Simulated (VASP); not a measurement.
Wanted: the native input for a VASP 6.6.1 run.

```yaml
Task: single point
Functional: PBEsol
Potentials_or_basis: VASP PAW PBE potentials, release 64 (Co)
Cutoff: 520 eV
k_mesh: 6 × 6 × 6
Occupations: fermi-dirac, width 0.1 eV
Spin: no spin polarisation
Dipole_correction: no
Further_INCAR_settings: ALGO = Normal; EDIFF = 1e-06; NBANDS = 46
```

The structure of Co lies in POSCAR:

```
Co
1.0
    4.3348770508      0.0000000000      0.0000000000
    0.0000000000      4.3348770508      0.0000000000
    0.0000000000      0.0000000000      4.3348770508
Co
8
Direct
    0.0000000000      0.0000000000      1.0000000000
    0.5000000000      0.5000000000      0.5000000000
    0.2500000000      1.0000000000      0.5000000000
    0.7500000000      1.0000000000      0.5000000000
    0.5000000000      0.2500000000      1.0000000000
    0.5000000000      0.7500000000      1.0000000000
    1.0000000000      0.5000000000      0.2500000000
    1.0000000000      0.5000000000      0.7500000000
```

These files were run (other wordings do the same):

INCAR

```
SYSTEM = Co
ALGO     = Normal         ! electronic algorithm
EDIFF    = 1E-6           ! SCF threshold, eV
ENCUT    = 520            ! plane-wave cutoff, eV
GGA      = PS             ! functional
ISIF     = 2              ! what is computed and relaxed
ISMEAR   = -1             ! smearing method
LASPH    = .TRUE.         ! aspherical terms in the spheres
LCHARG   = .FALSE.        ! write CHGCAR
LREAL    = .FALSE.        ! projectors in reciprocal space
LWAVE    = .FALSE.        ! write WAVECAR
NBANDS   = 46             ! bands
NELM     = 80             ! most SCF steps
PREC     = Accurate       ! precision mode
SIGMA    = 0.1            ! smearing width, eV
```

KPOINTS

```
k-points
0
G
  6 6 6
  0 0 0
```

Potentials or basis: VASP PAW PBE potentials, release 64 (Co).

Launch:

```bash
$ cat potpaw_PBE.64/Co/POTCAR > POTCAR
$ mpirun -np 1 vasp_std > vasp.out
```

It gave:

- Pressure: -1.1 GPa
- Band gap on the k mesh: zero (bands 36 and 37 overlap by 0.24 eV)

Caveat: the PAW data sets were made with another functional, which shifts forces and pressure a little; the run has no spin polarisation.

Run time: 46 s on 1 thread of Intel(R) Xeon(R) Platinum 8488C (Sapphire Rapids), with other jobs on the host, peak memory 0.2 GiB.
